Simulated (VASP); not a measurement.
# ZrSe2 (P-3m1) in VASP: further runs

ZrSe2 is run at these levels: PBE+D3(BJ); tasks: single point, relaxation of cell and atoms.

Program: VASP 6.6.1. These are calculated values, not measurements. Logs are shortened: lines on timing, memory, paths and dates and some standing lists are left out, and cuts for length are marked.

### 1 The cell of the first run

It takes space group P-3m1 (No. 164, trigonal). Conventional cell: a = 3.736 Å, b = 3.736 Å, c = 6.036 Å, α = 90.00°, β = 90.00°, γ = 120.00°. Within 3.5 Å of Zr (site symmetry -3m) lie 6 Se at 2.69 Å. Within 3.5 Å of Se (site symmetry 3m) lie 3 Zr at 2.69 Å.

### 2 Single point, PBE+D3(BJ)

INCAR

```
SYSTEM = ZrSe2
  PREC = Accurate
  ENCUT = 500
  EDIFF = 1E-6
  ISMEAR = 0
  SIGMA = 0.1
  LREAL = .False.
  LASPH = .True.
  NELM = 120
  ALGO = Normal
  ISIF = 2
  LWAVE = .False.
  LCHARG = .False.
  GGA = PE
  IVDW = 12
  NBANDS = 19
  GGA_COMPAT = .False.
```

KPOINTS

```
Automatic mesh
0
Gamma
  12 12 6
  0 0 0
```

POSCAR

```
ZrSe2
1.0
    3.7361213069      0.0000000000      0.0000000000
   -1.8680606535      3.2355759634      0.0000000000
    0.0000000000      0.0000000000      6.0363398387
Zr Se
1 2
Direct
    0.0000000000      0.0000000000      0.0000000000
    0.3333333333      0.6666666667      0.2648971153
    0.6666666667      0.3333333333      0.7351028847
```

Potentials or basis: VASP PAW PBE potentials, release 64 (Zr_sv, Se).

Launch:

```console
> cat potpaw_PBE.64/Zr_sv/POTCAR potpaw_PBE.64/Se/POTCAR > POTCAR
> mpirun -np 1 vasp_std > vasp.out
```

OUTCAR:

```text
SYSTEM = ZrSe2
   PREC = Accurate
   ENCUT = 500
   EDIFF = 1E-6
   ISMEAR = 0
   LREAL = .False.
   LASPH = .True.
   NELM = 120
   ISIF = 2
   GGA = PE
   IVDW = 12
 IVDW          = 12

 ion  position               nearest neighbor table
   1  0.000  0.000  0.000-   2 2.69   3 2.69   3 2.69   2 2.69   3 2.69   2 2.69
   2  0.333  0.667  0.265-   1 2.69   1 2.69   1 2.69
   3  0.667  0.333  0.735-   1 2.69   1 2.69   1 2.69

  LATTYP: Found a hexagonal cell.
 ALAT       =     3.7361213069
 C/A-ratio  =     1.6156701945

  Lattice vectors:

 A1 = (   3.7361213069,   0.0000000000,   0.0000000000)
 A2 = (  -1.8680606535,   3.2355759634,   0.0000000000)
 A3 = (   0.0000000000,   0.0000000000,   6.0363398387)

Analysis of symmetry for initial positions (statically):
=====================================================================
 Subroutine PRICEL returns:
 Original cell was already a primitive cell.

 Routine SETGRP: Setting up the symmetry group for a
 hexagonal supercell.

 Subroutine GETGRP returns: Found 12 space group operations
 (whereof 12 operations were pure point group operations)
 out of a pool of 24 trial point group operations.

The static configuration has the point symmetry D_3d.

Analysis of symmetry for dynamics (positions and initial velocities):
=====================================================================
 Subroutine PRICEL returns:
 Original cell was already a primitive cell.

 Routine SETGRP: Setting up the symmetry group for a
 hexagonal supercell.

 Subroutine GETGRP returns: Found 12 space group operations
 (whereof 12 operations were pure point group operations)
 out of a pool of 24 trial point group operations.

The dynamic configuration has the point symmetry D_3d.

 Subroutine INISYM returns: Found 12 space group operations
 (whereof 12 operations are pure point group operations),
 and found     1 'primitive' translations

----------------------------------------------------------------------------------------

                                     Primitive cell

  volume of cell :      72.9703

  direct lattice vectors                    reciprocal lattice vectors
     3.736121307  0.000000000  0.000000000     0.267657262  0.154531992  0.000000000
    -1.868060653  3.235575963  0.000000000     0.000000000  0.309063985  0.000000000
     0.000000000  0.000000000  6.036339839     0.000000000  0.000000000  0.165663304

  length of vectors
     3.736121307  3.736121307  6.036339839     0.309063985  0.309063985  0.165663304

  position of ions in fractional coordinates (direct lattice)
     0.000000000  0.000000000  0.000000000
     0.333333333  0.666666667  0.264897115
     0.666666667  0.333333333  0.735102885

  ion indices of the primitive-cell ions
   primitive index   ion index
                 1           1
                 2           2
                 3           3

----------------------------------------------------------------------------------------

 KPOINTS: Automatic mesh

Automatic generation of k-mesh.
 Grid dimensions read from file:
 generate k-points for:   12   12    6

 Generating k-lattice:

  Cartesian coordinates                     Fractional coordinates (reciprocal lattice)
     0.022304772  0.012877666  0.000000000     0.083333333  0.000000000  0.000000000
     0.000000000  0.025755332  0.000000000     0.000000000  0.083333333  0.000000000
     0.000000000  0.000000000  0.027610551     0.000000000  0.000000000  0.166666667

  Length of vectors
     0.025755332  0.025755332  0.027610551

  Shift w.r.t. Gamma in fractional coordinates (k-lattice)
     0.000000000  0.000000000  0.000000000

 Subroutine IBZKPT returns following result:
 ===========================================

 Found    100 irreducible k-points:

 Following reciprocal coordinates:
            Coordinates               Weight
  0.000000  0.000000  0.000000      1.000000
  0.083333  0.000000  0.000000      6.000000
  0.166667  0.000000  0.000000      6.000000
  0.250000  0.000000  0.000000      6.000000
  0.333333  0.000000  0.000000      6.000000
  0.416667  0.000000  0.000000      6.000000
[... 16 lines left out ...]
  0.166667  0.000000  0.166667      6.000000
  0.000000  0.166667  0.166667      6.000000
 [... further k-points ...]
   k-points           NKPTS =    100   k-points in BZ     NKDIM =    100   number of bands    NBANDS=     19
   number of dos      NEDOS =    301   number of ions     NIONS =      3
   total plane-waves  NPLWV =  37632
   dimension x,y,z NGX =    28 NGY =   28 NGZ =   48
   dimension x,y,z NGXF=    56 NGYF=   56 NGZF=   96
   ions per type =               1   2
   NGX,Y,Z   is equivalent  to a cutoff of  12.46, 12.46, 13.22 a.u.
   NGXF,Y,Z  is equivalent  to a cutoff of  24.92, 24.92, 26.44 a.u.
 SYSTEM =  ZrSe2
   PREC   = accura    normal or accurate (medium, high low for compatibility)
   ISTART =      0    job   : 0-new  1-cont  2-samecut
   ICHARG =      2    charge: 1-file 2-atom 10-const
   ISPIN  =      1    spin polarized calculation?
   LNONCOLLINEAR =      F non collinear calculations
   LSORBIT =      F    spin-orbit coupling
   LASPH  =      T    aspherical Exc in radial PAW
   ENCUT  =  500.0 eV  36.75 Ry    6.06 a.u.   6.81  6.81 11.01*2*pi/ulx,y,z
   NELM   =    120;   NELMIN=  2; NELMDL= -5     # of ELM steps
   EDIFF  = 0.1E-05   stopping-criterion for ELM
   LREAL  =      F    real-space projection
[... 7 lines left out ...]
   TEBEG  =    0.0;   TEEND  =   0.0 temperature during run
   PSTRESS=    0.0 pullay stress
   NELECT =      24.0000    total number of electrons
   NUPDOWN=      -1.0000    fix difference up-down
   EMIN   =  10.00;   EMAX   =-10.00  energy-range for DOS
   EFERMI =   0.00;   METHOD = LEGACY
   ISMEAR =     0;   SIGMA  =   0.10  broadening in eV -4-tet -1-fermi 0-gaus
   EFERMI_NEDOS =   21; number of points for ismear=-14 and -15
   IALGO  =     38    algorithm
   IMIX   =      4    mixing-type and parameters
     AMIX     =   0.40;   BMIX     =  1.00
     AMIX_MAG =   1.60;   BMIX_MAG =  1.00
  volume/ion in A,a.u.               =      24.32       164.14
  Fermi-wavevector in a.u.,A,eV,Ry     =   1.130047  2.135479 17.374723  1.277006
  Thomas-Fermi vector in A             =   2.266742
   LORBIT       =      0    0 simple, 1 ext, 2 COOP (PROOUT), +10 PAW based schemes
   GGA     = PE    functional components
   LHFCALC =     F    Hartree Fock is set to
   AEXX    =    0.0000 exact exchange contribution
   IVDW    =    12    specifies the selected vdW correction
   LEPSILON=     F    determine dielectric tensor
   LRPA    =     F    only Hartree local field effects (RPA)
 non-spin polarized calculation
 Gauss-broadening in eV      SIGMA  =   0.10
  energy-cutoff  :      500.00
  volume of cell :       72.97
 maximum number of plane-waves:      1868
   NGX = 13   NGY = 13   NGZ = 23

 number of electron      23.9999999 magnetization

 Free energy of the ion-electron system (eV)
  ---------------------------------------------------
  ext. energy  EPLUGINS =         0.00000000
  ---------------------------------------------------
  free energy    TOTEN  =       -19.52847020 eV

  energy without entropy =      -19.52760334  energy(sigma->0) =      -19.52803677

 E-fermi :   5.0183     XC(G=0):  -9.7910

 val. band max:        4.9614129268   @ k =   0.0833   0.0000   0.0000
 cond. band min:       5.0189322076   @ k =   0.0000   0.0000   0.0000
 fundamental gap:      0.0575192807
 Fermi energy:         5.0183369324

 k-point     1 :       0.0000    0.0000    0.0000
  band No.  band energies     occupation
      1     -44.5492      2.00000
      2     -22.6069      2.00000
      3     -22.4873      2.00000
      4     -22.4873      2.00000
      5      -8.5402      2.00000
      6      -7.1382      2.00000
[... 11 lines left out ...]
     18       9.7631      0.00000
     19       9.8815      0.00000

 k-point     2 :       0.0833    0.0000    0.0000
  band No.  band energies     occupation
      1     -44.5482      2.00000
      2     -22.6035      2.00000
      3     -22.5018      2.00000
      4     -22.4904      2.00000
      5      -8.4733      2.00000
      6      -7.1437      2.00000
[... 11 lines left out ...]
     18      10.1914      0.00000
     19      10.5129      0.00000

 k-point     3 :       0.1667    0.0000    0.0000
  band No.  band energies     occupation
      1     -44.5455      2.00000
      2     -22.5943      2.00000
      3     -22.5410      2.00000
      4     -22.4989      2.00000
      5      -8.2842      2.00000
      6      -7.1587      2.00000
[... 11 lines left out ...]
     18      11.1153      0.00000
     19      11.6162      0.00000

 k-point     4 :       0.2500    0.0000    0.0000
  band No.  band energies     occupation
      1     -44.5418      2.00000
      2     -22.5958      2.00000
      3     -22.5798      2.00000
      4     -22.5104      2.00000
      5      -8.0087      2.00000
      6      -7.1793      2.00000
[... 11 lines left out ...]
     18      11.7871      0.00000
     19      12.3588      0.00000

 k-point     5 :       0.3333    0.0000    0.0000
  band No.  band energies     occupation
      1     -44.5381      2.00000
      2     -22.6472      2.00000
      3     -22.5679      2.00000
      4     -22.5219      2.00000
      5      -7.7100      2.00000
      6      -7.1972      2.00000
[... 11 lines left out ...]
     18      11.6659      0.00000
     19      12.1323      0.00000

 k-point     6 :       0.4167    0.0000    0.0000
  band No.  band energies     occupation
      1     -44.5354      2.00000
      2     -22.6850      2.00000
      3     -22.5585      2.00000
      4     -22.5304      2.00000
      5      -7.4806      2.00000
      6      -7.1991      2.00000
[... 11 lines left out ...]
     18      11.1000      0.00000
     19      12.1238      0.00000

 k-point     7 :       0.5000    0.0000    0.0000
  band No.  band energies     occupation
      1     -44.5344      2.00000
      2     -22.6988      2.00000
      3     -22.5551      2.00000
      4     -22.5334      2.00000
      5      -7.4020      2.00000
      6      -7.1885      2.00000
[... 11 lines left out ...]
     18      10.7693      0.00000
     19      12.2709      0.00000

 k-point     8 :       0.0833    0.0833    0.0000
  band No.  band energies     occupation
      1     -44.5464      2.00000
      2     -22.5972      2.00000
      3     -22.5279      2.00000
      4     -22.4969      2.00000
      5      -8.3452      2.00000
      6      -7.1539      2.00000
[... 256 lines left out ...]
 k-point    20 :       0.0000    0.0000    0.1667
  band No.  band energies     occupation
      1     -44.5492      2.00000
      2     -22.6071      2.00000
      3     -22.4873      2.00000
      4     -22.4873      2.00000
      5      -8.4702      2.00000
      6      -7.2507      2.00000
[... 11 lines left out ...]
     18      10.0012      0.00000
     19      10.2204      0.00000

 k-point    21 :       0.0833    0.0000    0.1667
  band No.  band energies     occupation
      1     -44.5482      2.00000
      2     -22.6037      2.00000
      3     -22.5018      2.00000
      4     -22.4904      2.00000
      5      -8.4043      2.00000
      6      -7.2514      2.00000
[... 11 lines left out ...]
     18      10.5162      0.00000
     19      10.6794      0.00000

 k-point    22 :       0.0000    0.0833    0.1667
  band No.  band energies     occupation
      1     -44.5482      2.00000
      2     -22.6037      2.00000
      3     -22.5018      2.00000
      4     -22.4904      2.00000
      5      -8.4061      2.00000
      6      -7.2483      2.00000
[... 11 lines left out ...]
     18      10.4274      0.00000
     19      10.8426      0.00000

 k-point    23 :       0.1667    0.0000    0.1667
  band No.  band energies     occupation
      1     -44.5455      2.00000
      2     -22.5944      2.00000
      3     -22.5410      2.00000
      4     -22.4989      2.00000
      5      -8.2149      2.00000
      6      -7.2592      2.00000
[... 11 lines left out ...]
     18      11.4124      0.00000
     19      11.6893      0.00000

 k-point    24 :       0.0000    0.1667    0.1667
  band No.  band energies     occupation
      1     -44.5455      2.00000
      2     -22.5944      2.00000
      3     -22.5410      2.00000
      4     -22.4989      2.00000
      5      -8.2298      2.00000
      6      -7.2354      2.00000
[... 11 lines left out ...]
     18      11.1895      0.00000
     19      11.7763      0.00000

 [... further k-points ...]

------------------------ aborting loop because EDIFF is reached ----------------------------------------

 Edisp (eV)   -1.21692

 E8    (eV) :    -0.5483

  FORCE on cell =-STRESS in cart. coord.  units (eV):
  Direction    XX          YY          ZZ          XY          YZ          ZX
  --------------------------------------------------------------------------------------
  -------------------------------------------------------------------------------------
  Total       0.02496     0.02496     0.01962    -0.00000    -0.00000     0.00000
  in kB       0.54810     0.54810     0.43076    -0.00000    -0.00000     0.00000
  external pressure =        0.51 kB  Pullay stress =        0.00 kB

 VOLUME and BASIS-vectors are now :
 -----------------------------------------------------------------------------
  energy-cutoff  :      500.00
  volume of cell :       72.97
      direct lattice vectors                 reciprocal lattice vectors
     3.736121307  0.000000000  0.000000000     0.267657262  0.154531992  0.000000000
    -1.868060653  3.235575963  0.000000000     0.000000000  0.309063985  0.000000000
     0.000000000  0.000000000  6.036339839     0.000000000  0.000000000  0.165663304

 POSITION                                       TOTAL-FORCE (eV/Angst)
 -----------------------------------------------------------------------------------
      0.00000      0.00000      0.00000         0.000000      0.000000      0.000000
     -0.00000      2.15705      1.59901         0.000000      0.000000      0.011800
      1.86806      1.07853      4.43733        -0.000000      0.000000     -0.011800
 -----------------------------------------------------------------------------------
    total drift:                                0.000000     -0.000000      0.000000

  FREE ENERGIE OF THE ION-ELECTRON SYSTEM (eV)
  ---------------------------------------------------
  free  energy   TOTEN  =       -20.7453882594 eV

  energy  without entropy=      -20.7445214029  energy(sigma->0) =      -20.74495483
```

It took 1.7 min on 1 thread of AMD EPYC 7R43 (Zen 3), shared host; peak memory 0.24 GiB.

Results:

| Item | Value |
| --- | --- |
| Free energy | -20.7454 eV |
| Pressure | 0.1 GPa |
| Largest force | 0.012 eV/Å |
| Dispersion energy per atom | -0.406 eV |

Forces in eV/Å, atoms in the order of the input:
```
Zr   0.000  0.000  0.000
Se   0.000  0.000  0.012
Se   0.000  0.000 -0.012
```

Caveat: pairwise dispersion overbinds metals, which lowers pressure and volume.

### 3 Relaxation of cell and atoms, PBE+D3(BJ)

INCAR

```
SYSTEM = ZrSe2
  PREC = Accurate
  ENCUT = 500
  EDIFF = 1E-7
  ISMEAR = 0
  SIGMA = 0.1
  LREAL = .FALSE.
  LASPH = .TRUE.
  NELM = 120
  ALGO = Normal
  ISIF = 3
  LWAVE = .FALSE.
  LCHARG = .FALSE.
  GGA = PE
  IVDW = 12
  IBRION = 2
  NSW = 90
  EDIFFG = -0.02
  GGA_COMPAT = .FALSE.
  NELMIN = 4
```

KPOINTS

```
regular mesh
0
G
  12 12 6
  0 0 0
```

POSCAR is that of step 2.

Potentials or basis: VASP PAW PBE potentials, release 64 (Zr_sv, Se).

Launch:

```console
> cat potpaw_PBE.64/Zr_sv/POTCAR potpaw_PBE.64/Se/POTCAR > POTCAR
> mpirun -np 1 vasp_std > vasp.out
```

Run time: 99 s. Hardware: 1 thread of AMD EPYC 7R43 (Zen 3), shared host; peak memory 0.23 GiB.

It converged, with:

```
Free energy                  : -20.7454 eV
Pressure after relaxing      : 0.1 GPa
Largest force after relaxing : 0.012 eV/Å
Dispersion energy per atom   : -0.406 eV
```

Forces in eV/Å, atoms in the order of the input:
```
Zr   0.000  0.000  0.000
Se   0.000  0.000  0.012
Se   0.000  0.000 -0.012
```

Final structure:
```
Zr Se
1.0
     3.73612    0.00000    0.00000
    -1.86806    3.23558    0.00000
     0.00000    0.00000    6.03634
Zr Se
1 2
Direct
  0.00000 0.00000 0.00000
  0.33333 0.66667 0.26490
  0.66667 0.33333 0.73510
```

Levels at points of the mesh, in eV from the Fermi level:
| k point | band 10 | band 11 | band 12 | band 13 | band 14 | band 15 |
| --- | --- | --- | --- | --- | --- | --- |
| (0.00, 0.00, 0.00) | -0.10 | -0.10 | 0.00 | 0.95 | 0.95 | 1.23 |
| (0.50, 0.00, 0.00) | -2.58 | -2.52 | -1.55 | 0.26 | 2.53 | 2.95 |
| (0.00, 0.00, 0.50) | -2.57 | -0.37 | -0.37 | 0.91 | 0.91 | 1.74 |
| (0.50, 0.00, 0.50) | -2.82 | -1.06 | -1.05 | 0.02 | 2.53 | 2.92 |

Caveat: the relaxation stopped at its first step, so nothing moved; pairwise dispersion overbinds metals, which lowers pressure and volume.
